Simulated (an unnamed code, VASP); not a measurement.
Two plane-wave programs on ZnS

```
Zn S
1.0
     0.00000    2.67805    2.67805
     2.67805    0.00000    2.67805
     2.67805    2.67805    0.00000
Zn S
1 1
Direct
  0.00000 0.00000 0.00000
  0.75000 0.75000 0.75000
```

Alike in both runs: functional PBEsol; k mesh 10 × 10 × 10; occupations gaussian, width 0.02 eV; no spin polarisation.

The unnamed code relaxed the structure, and its values are those at the end. VASP's run is a single point on that final structure, the one shown.

```csv
,VASP,unnamed code
version,VASP 6.6.1,unnamed code
potentials or method,"VASP PAW PBE potentials, release 64 (Zn, S)","scalar-relativistic, plane waves, PAW"
plane-wave cutoff (eV),520,420
valence electrons in the cell,18,18
```

```csv
,VASP,unnamed code,unnamed code less VASP
gap on the k mesh at the Fermi level (eV),2.09,2.09,-0.007
least direct gap on the mesh (eV),2.09,2.09,-0.007
pressure (GPa),0.2,0.0,-0.20
```

VASP's potentials were made for PBE, not for PBEsol.

Run times:

- unnamed code: 3.1 s of wall time on 4 threads of an Arm Neoverse V2, started by `dft run input.yaml --threads 4 --pin off --max-ram 10240MiB --backend cpu --events-out ev --progress --plain --runs-dir out`.

Each time is that of a single run on a host shared with other jobs, which can slow it. The unnamed code's time covers its whole relaxation, of 4 steps. The unnamed code was a development build. These times show the scale of the cost.
